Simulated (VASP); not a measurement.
# BN (P6_3/mmc) in VASP: a series of runs

The runs below take BN through single point, with r2SCAN, PBE.

All numbers are computed with VASP 6.6.1; they aren't measurements. Logs are shortened: lines on timing, memory, paths and dates and some standing lists are left out, and cuts for length are marked.

## Step 1: The cell of the first run

The structure is hexagonal, space group P6_3/mmc (No. 194). The conventional cell has a = 2.491 Å, b = 2.491 Å, c = 4.001 Å, α = 90.00°, β = 90.00°, γ = 120.00°. B (site symmetry -3m) has 6 N at 1.75 Å and 2 B at 2.00 Å within 2.3 Å. Within 2.3 Å of N (site symmetry -6m2) lie 6 B at 1.75 Å.

## Step 2: Single point, r2SCAN

The input, POSCAR:

```
BN
1.0
    2.4913353502      0.0000000000      0.0000000000
   -1.2456676751      2.1575597026      0.0000000000
    0.0000000000      0.0000000000      4.0010591828
B N
2 2
Direct
    0.0000000000      0.0000000000      0.0000000000
    0.0000000000      0.0000000000      0.5000000000
    0.3333333333      0.6666666667      0.2500000000
    0.6666666667      0.3333333333      0.7500000000
```

The input, INCAR.step1:

```
  PREC = Accurate
  ENCUT = 660
  ISMEAR = 0
  SIGMA = 0.01
  LREAL = False
  LASPH = True
  NELM = 120
  NBANDS = 16
  GGA = PE
  ALGO = Normal
  EDIFF = 1E-5
  LWAVE = True
  LCHARG = False
  GGA_COMPAT = False
```

The input, INCAR.step2:

```
  PREC = Accurate
  ENCUT = 660
  EDIFF = 1E-6
  ISMEAR = 0
  SIGMA = 0.01
  LREAL = False
  LASPH = True
  NELM = 120
  ALGO = Normal
  ISIF = 2
  LWAVE = False
  LCHARG = False
  METAGGA = R2SCAN
  LMIXTAU = True
  NBANDS = 16
  ISTART = 1
  GGA_COMPAT = False
```

The input, KPOINTS:

```
regular mesh
0
Gamma
  9 9 4
```

Potentials or basis: VASP PAW PBE potentials, release 64 (B, N).

Launch:

```
> cat potpaw_PBE.64/B/POTCAR potpaw_PBE.64/N/POTCAR > POTCAR
> cp INCAR.step1 INCAR
> mpirun -np 1 vasp_std > vasp.out
> cp INCAR.step2 INCAR
> mpirun -np 1 vasp_std > vasp.out
```

OUTCAR:

```text
PREC = Accurate
   ENCUT = 660
   EDIFF = 1E-6
   ISMEAR = 0
   LREAL = False
   LASPH = True
   NELM = 120
   ISIF = 2
   METAGGA = R2SCAN
   ISTART = 1

 ion  position               nearest neighbor table
   1  0.000  0.000  0.000-   3 1.75   4 1.75   3 1.75   4 1.75   4 1.75   3 1.75   2 2.00   2 2.00

   2  0.000  0.000  0.500-   3 1.75   4 1.75   3 1.75   4 1.75   4 1.75   3 1.75   1 2.00   1 2.00

   3  0.333  0.667  0.250-   1 1.75   2 1.75   1 1.75   2 1.75   1 1.75   2 1.75
   4  0.667  0.333  0.750-   1 1.75   2 1.75   1 1.75   2 1.75   1 1.75   2 1.75

  LATTYP: Found a hexagonal cell.
 ALAT       =     2.4913353502
 C/A-ratio  =     1.6059898088

  Lattice vectors:

 A1 = (   2.4913353502,   0.0000000000,   0.0000000000)
 A2 = (  -1.2456676751,   2.1575597026,   0.0000000000)
 A3 = (   0.0000000000,   0.0000000000,   4.0010591828)

Analysis of symmetry for initial positions (statically):
=====================================================================
 Subroutine PRICEL returns:
 Original cell was already a primitive cell.

 Routine SETGRP: Setting up the symmetry group for a
 hexagonal supercell.

 Subroutine GETGRP returns: Found 24 space group operations
 (whereof 12 operations were pure point group operations)
 out of a pool of 24 trial point group operations.

The static configuration has the point symmetry D_3d.
 The point group associated with its full space group is D_6h.

Analysis of symmetry for dynamics (positions and initial velocities):
=====================================================================
 Subroutine PRICEL returns:
 Original cell was already a primitive cell.

 Routine SETGRP: Setting up the symmetry group for a
 hexagonal supercell.

 Subroutine GETGRP returns: Found 24 space group operations
 (whereof 12 operations were pure point group operations)
 out of a pool of 24 trial point group operations.

The dynamic configuration has the point symmetry D_3d.
 The point group associated with its full space group is D_6h.

 Subroutine INISYM returns: Found 24 space group operations
 (whereof 12 operations are pure point group operations),
 and found     1 'primitive' translations

----------------------------------------------------------------------------------------

                                     Primitive cell

  volume of cell :      21.5065

  direct lattice vectors                    reciprocal lattice vectors
     2.491335350  0.000000000  0.000000000     0.401391166  0.231743297  0.000000000
    -1.245667675  2.157559703  0.000000000     0.000000000  0.463486595  0.000000000
     0.000000000  0.000000000  4.001059183     0.000000000  0.000000000  0.249933819

  length of vectors
     2.491335350  2.491335350  4.001059183     0.463486595  0.463486595  0.249933819

  position of ions in fractional coordinates (direct lattice)
     0.000000000  0.000000000  0.000000000
     0.000000000  0.000000000  0.500000000
     0.333333333  0.666666667  0.250000000
     0.666666667  0.333333333  0.750000000

  ion indices of the primitive-cell ions
   primitive index   ion index
                 1           1
                 2           2
                 3           3
                 4           4

----------------------------------------------------------------------------------------

 KPOINTS: regular mesh

Automatic generation of k-mesh.
 Grid dimensions read from file:
 generate k-points for:    9    9    4

 Generating k-lattice:

  Cartesian coordinates                     Fractional coordinates (reciprocal lattice)
     0.044599018  0.025749255  0.000000000     0.111111111  0.000000000  0.000000000
     0.000000000  0.051498511  0.000000000     0.000000000  0.111111111  0.000000000
     0.000000000  0.000000000  0.062483455     0.000000000  0.000000000  0.250000000

  Length of vectors
     0.051498511  0.051498511  0.062483455

  Shift w.r.t. Gamma in fractional coordinates (k-lattice)
     0.000000000  0.000000000  0.000000000

 Subroutine IBZKPT returns following result:
 ===========================================

 Found     36 irreducible k-points:

 Following reciprocal coordinates:
            Coordinates               Weight
  0.000000  0.000000  0.000000      1.000000
  0.111111  0.000000  0.000000      6.000000
  0.222222 -0.000000  0.000000      6.000000
  0.333333 -0.000000  0.000000      6.000000
  0.444444 -0.000000  0.000000      6.000000
  0.111111  0.111111  0.000000      6.000000
[... 16 lines left out ...]
  0.333333  0.222222  0.250000     24.000000
  0.333333  0.333333  0.250000      4.000000
 [... further k-points ...]
   k-points           NKPTS =     36   k-points in BZ     NKDIM =     36   number of bands    NBANDS=     16
   number of dos      NEDOS =    301   number of ions     NIONS =      4
   total plane-waves  NPLWV =  20736
   dimension x,y,z NGX =    24 NGY =   24 NGZ =   36
   dimension x,y,z NGXF=    48 NGYF=   48 NGZF=   72
   ions per type =               2   2
   NGX,Y,Z   is equivalent  to a cutoff of  16.02, 16.02, 14.96 a.u.
   NGXF,Y,Z  is equivalent  to a cutoff of  32.03, 32.03, 29.92 a.u.
 SYSTEM =  unknown system
   PREC   = accura    normal or accurate (medium, high low for compatibility)
   ISTART =      1    job   : 0-new  1-cont  2-samecut
   ICHARG =      0    charge: 1-file 2-atom 10-const
   ISPIN  =      1    spin polarized calculation?
   LNONCOLLINEAR =      F non collinear calculations
   LSORBIT =      F    spin-orbit coupling
   LASPH  =      T    aspherical Exc in radial PAW
   ENCUT  =  660.0 eV  48.51 Ry    6.96 a.u.   5.22  5.22  8.38*2*pi/ulx,y,z
   NELM   =    120;   NELMIN=  2; NELMDL=  0     # of ELM steps
   EDIFF  = 0.1E-05   stopping-criterion for ELM
   LREAL  =      F    real-space projection
   EDIFFG = 0.1E-04   stopping-criterion for IOM
   NSW    =      0    number of steps for IOM
   IBRION =     -1    ionic relax: 0-MD 1-quasi-New 2-CG
   NFREE  =      0    steps in history (QN), initial steepest desc. (CG)
   ISIF   =      2    stress and relaxation
   ISYM   =      2    0-nonsym 1-usesym 2-fastsym
   POTIM  = 0.5000    time-step for ionic-motion
   TEBEG  =    0.0;   TEEND  =   0.0 temperature during run
   PSTRESS=    0.0 pullay stress
   NELECT =      16.0000    total number of electrons
   NUPDOWN=      -1.0000    fix difference up-down
   EMIN   =  10.00;   EMAX   =-10.00  energy-range for DOS
   EFERMI =   0.00;   METHOD = LEGACY
   ISMEAR =     0;   SIGMA  =   0.01  broadening in eV -4-tet -1-fermi 0-gaus
   EFERMI_NEDOS =   21; number of points for ismear=-14 and -15
   IALGO  =     38    algorithm
   IMIX   =      4    mixing-type and parameters
     AMIX     =   0.40;   BMIX     =  1.00
     AMIX_MAG =   1.60;   BMIX_MAG =  1.00
  volume/ion in A,a.u.               =       5.38        36.28
  Fermi-wavevector in a.u.,A,eV,Ry     =   1.483400  2.803219 29.939272  2.200474
  Thomas-Fermi vector in A             =   2.597066
   LORBIT       =      0    0 simple, 1 ext, 2 COOP (PROOUT), +10 PAW based schemes
   METAGGA = R2SCAN    functional components
   LHFCALC =     F    Hartree Fock is set to
   AEXX    =    0.0000 exact exchange contribution
   IVDW    =     0    specifies the selected vdW correction
   LEPSILON=     F    determine dielectric tensor
   LRPA    =     F    only Hartree local field effects (RPA)
 non-spin polarized calculation
 Gauss-broadening in eV      SIGMA  =   0.01
  energy-cutoff  :      660.00
  volume of cell :       21.51
 maximum number of plane-waves:       838
 NGX is ok and might be reduce to    24
   NGX = 11   NGY = 11   NGZ = 17

 number of electron      15.9999999 magnetization

 Free energy of the ion-electron system (eV)
  ---------------------------------------------------
  ext. energy  EPLUGINS =         0.00000000
  ---------------------------------------------------
  free energy    TOTEN  =       -30.84348340 eV

  energy without entropy =      -30.84348340  energy(sigma->0) =      -30.84348340

 E-fermi :  10.0834     XC(G=0): -14.6234

 val. band max:       10.0084750414   @ k =   0.2222  -0.0000   0.0000
 cond. band min:      11.8624224034   @ k =   0.3333   0.3333   0.0000
 fundamental gap:      1.8539473619
 Fermi energy:        10.0833944854

 k-point     1 :       0.0000    0.0000    0.0000
  band No.  band energies     occupation
      1     -13.4323      2.00000
      2      -8.1345      2.00000
      3      -2.6686      2.00000
      4       8.5943      2.00000
      5       8.5943      2.00000
      6       9.3259      2.00000
[... 8 lines left out ...]
     15      26.2181      0.00000
     16      26.3256      0.00000

 k-point     2 :       0.1111    0.0000    0.0000
  band No.  band energies     occupation
      1     -13.1147      2.00000
      2      -7.8447      2.00000
      3      -2.3857      2.00000
      4       6.4012      2.00000
      5       7.4175      2.00000
      6       8.6375      2.00000
[... 8 lines left out ...]
     15      25.3621      0.00000
     16      26.4099      0.00000

 k-point     3 :       0.2222   -0.0000    0.0000
  band No.  band energies     occupation
      1     -12.1731      2.00000
      2      -7.0257      2.00000
      3      -1.5525      2.00000
      4       2.8686      2.00000
      5       5.9394      2.00000
      6       6.2793      2.00000
[... 8 lines left out ...]
     15      24.0239      0.00000
     16      25.8572      0.00000

 k-point     4 :       0.3333   -0.0000    0.0000
  band No.  band energies     occupation
      1     -10.6558      2.00000
      2      -5.9836      2.00000
      3      -0.2807      2.00000
      4      -0.2462      2.00000
      5       3.3961      2.00000
      6       4.8087      2.00000
[... 8 lines left out ...]
     15      24.1331      0.00000
     16      26.9450      0.00000
[... 324 lines left out ...]
 k-point    22 :       0.2222    0.2222    0.2500
  band No.  band energies     occupation
      1      -9.3428      2.00000
      2      -6.4598      2.00000
      3      -0.1498      2.00000
      4       0.3389      2.00000
      5       2.2850      2.00000
      6       3.8548      2.00000
[... 8 lines left out ...]
     15      24.4962      0.00000
     16      24.7217      0.00000

 k-point    23 :       0.3333    0.2222    0.2500
  band No.  band energies     occupation
      1      -7.5824      2.00000
      2      -5.8721      2.00000
      3      -1.6281      2.00000
      4      -0.4977      2.00000
      5       1.2225      2.00000
      6       3.0236      2.00000
[... 8 lines left out ...]
     15      25.3744      0.00000
     16      26.1779      0.00000

 k-point    24 :       0.3333    0.3333    0.2500
  band No.  band energies     occupation
      1      -6.2402      2.00000
      2      -6.2402      2.00000
      3      -2.0149      2.00000
      4       0.2243      2.00000
      5       0.8572      2.00000
      6       0.8572      2.00000
[... 8 lines left out ...]
     15      26.2093      0.00000
     16      26.2093      0.00000

 [... further k-points ...]
[... 5 lines left out ...]
  --------------------------------------------------------------------------------------
  -------------------------------------------------------------------------------------
  Total        0.0689161      0.0689161      0.0432110      0.0000000      0.0000000      0.0000000
  in kB        5.1340670      5.1340670      3.2190998      0.0000000      0.0000000      0.0000000
  external PRESSURE =       4.4957446 kB  Pullay stress =       0.0000000 kB

 VOLUME and BASIS-vectors are now :
 -----------------------------------------------------------------------------
  energy-cutoff  :      660.00
  volume of cell :       21.51
      direct lattice vectors                 reciprocal lattice vectors
     2.491335350  0.000000000  0.000000000     0.401391166  0.231743297  0.000000000
    -1.245667675  2.157559703  0.000000000     0.000000000  0.463486595  0.000000000
     0.000000000  0.000000000  4.001059183     0.000000000  0.000000000  0.249933819

 POSITION                                       TOTAL-FORCE (eV/Angst)
 -----------------------------------------------------------------------------------
      0.00000      0.00000      0.00000        -0.000000      0.000000      0.000000
      0.00000      0.00000      2.00053        -0.000000      0.000000      0.000000
     -0.00000      1.43837      1.00026         0.000000     -0.000000     -0.000000
      1.24567      0.71919      3.00079        -0.000000      0.000000      0.000000
 -----------------------------------------------------------------------------------
    total drift:                               -0.000000      0.000000     -0.000000

  FREE ENERGIE OF THE ION-ELECTRON SYSTEM (eV)
  ---------------------------------------------------
  free  energy   TOTEN  =       -30.8434833966 eV

  energy  without entropy=      -30.8434833966  energy(sigma->0) =      -30.84348340
```

Wall time 34 s (1 thread of Intel Xeon 6975P-C (Granite Rapids), shared host); peak memory 0.16 GiB.

Results:

```yaml
Free_energy: -30.8435 eV
Pressure: 0.4 GPa
Band_gap_on_the_k_mesh: 1.85 eV, indirect (least direct gap 5.88 eV)
```

Levels at points of the mesh, in eV from the valence-band top:
```csv
k point,band 4,band 5,band 6,band 7,band 8,band 9,band 10,band 11,band 12,band 13
"(0.00, 0.00, 0.00)",-1.41,-1.41,-0.68,-0.68,-0.12,6.38,8.71,9.27,9.27,9.47
"(0.00, 0.00, 0.50)",-6.26,-0.93,-0.93,-0.93,-0.93,7.68,7.68,8.57,8.57,8.57
```

Caveat: the PAW data sets were made with another functional, which shifts forces and pressure a little.

## Step 3: Single point, PBE

The input, INCAR:

```
SYSTEM = BN
  ALGO = Normal
  EDIFF = 1E-6
  ENCUT = 600
  GGA = PE
  GGA_COMPAT = .FALSE.
  ISIF = 2
  ISMEAR = 0
  LASPH = .TRUE.
  LCHARG = .FALSE.
  LREAL = .FALSE.
  LWAVE = .FALSE.
  NBANDS = 16
  NELM = 120
  PREC = Accurate
  SIGMA = 0.01
```

The input, KPOINTS:

```
k-points
0
G
  12 12 6
  0 0 0
```

POSCAR is that of step 2.

Potentials or basis: VASP PAW PBE potentials, release 64 (B, N).

Launch:

```
> cat potpaw_PBE.64/B/POTCAR potpaw_PBE.64/N/POTCAR > POTCAR
> mpirun -np 1 vasp_std > vasp.out
```

Run time: 9.4 s. Hardware: 1 thread of Intel Xeon 6975P-C (Granite Rapids), shared host; peak memory 0.15 GiB.

Results (log left out):

```yaml
Free_energy: -27.8491 eV
Pressure: 4.3 GPa
Band_gap_on_the_k_mesh: 1.58 eV, indirect (least direct gap 5.23 eV)
```

Stress tensor (GPa, compression positive):
```
3.60 0.00 0.00
0.00 3.60 0.00
0.00 0.00 5.73
```

Levels at points of the mesh, in eV from the valence-band top:
| k point | band 5 | band 6 | band 7 | band 8 | band 9 | band 10 | band 11 | band 12 |
| --- | --- | --- | --- | --- | --- | --- | --- | --- |
| (0.00, 0.00, 0.00) | -1.46 | -0.68 | -0.68 | -0.18 | 5.81 | 8.16 | 8.35 | 8.35 |
| (0.50, 0.00, 0.00) | -8.29 | -5.70 | -4.34 | -0.58 | 5.39 | 5.57 | 6.03 | 6.38 |
| (0.00, 0.00, 0.50) | -0.95 | -0.95 | -0.95 | -0.95 | 7.08 | 7.08 | 7.79 | 7.79 |
| (0.50, 0.00, 0.50) | -3.90 | -3.90 | -3.27 | -3.27 | 4.78 | 4.78 | 7.60 | 7.60 |

A k mesh can miss the band edges. A hybrid or GW would open this gap; PBE tends to underestimate it.

## Step 4: Single point, PBE

The input, INCAR:

```
PREC = Accurate
ENCUT = 600
EDIFF = 1E-6
ISMEAR = 0
SIGMA = 0.01
LREAL = False
LASPH = True
NELM = 120
ALGO = Normal
ISIF = 2
LWAVE = False
LCHARG = False
GGA = PE
NBANDS = 16
GGA_COMPAT = False
```

The input, KPOINTS:

```
regular mesh
0
Gamma
  12 12 8
```

POSCAR is that of step 3.

Launch:

```
> cat potpaw_PBE.64/B/POTCAR potpaw_PBE.64/N/POTCAR > POTCAR
> mpirun -np 1 vasp_std > vasp.out
```

Wall time 15 s (1 thread of Intel Xeon 6975P-C (Granite Rapids), shared host); peak memory 0.15 GiB.

Results (log left out):

```
Free energy            : -27.8492 eV
Pressure               : 4.3 GPa
Band gap on the k mesh : 1.58 eV, indirect (least direct gap 5.19 eV)
```

Stress tensor (GPa, compression positive):
```
3.60 0.00 0.00
0.00 3.60 0.00
0.00 0.00 5.73
```

Levels at points of the mesh, in eV from the valence-band top:
```
           k point  band 5  band 6  band 7  band 8  band 9  band 10  band 11  band 12
(0.00, 0.00, 0.00)   -1.46   -0.68   -0.68   -0.18    5.81     8.16     8.35     8.35
(0.50, 0.00, 0.00)   -8.29   -5.70   -4.34   -0.58    5.39     5.57     6.03     6.38
(0.00, 0.00, 0.50)   -0.95   -0.95   -0.95   -0.95    7.08     7.08     7.79     7.79
(0.50, 0.00, 0.50)   -3.90   -3.90   -3.27   -3.27    4.78     4.78     7.60     7.60
```

## Step 5: Summary

```tsv
level	k mesh	cutoff (eV)	gap on the mesh (eV)	pressure (GPa)
r2SCAN	9 × 9 × 4	660	1.85	0.4
PBE	12 × 12 × 6	600	1.58	4.3
PBE	12 × 12 × 8	600	1.58	4.3
```

Alike in all rows: task single point; potentials or basis VASP PAW PBE potentials, release 64 (B, N); no spin polarisation; cell as given; smearing gaussian 0.01 eV.

On the cell as given the gap runs from 1.58 eV (PBE) to 1.85 eV (r2SCAN); the meshes differ, which moves gaps too. The pressure there spans 0.4 GPa (r2SCAN) to 4.3 GPa (PBE); a positive pressure means that this level wants a larger cell, a negative one a smaller.

Caveats: the PAW data sets were made with another functional, which shifts forces and pressure a little (some runs).

Total energies depend on the potentials used, so only differences within one code and one set of settings carry meaning.
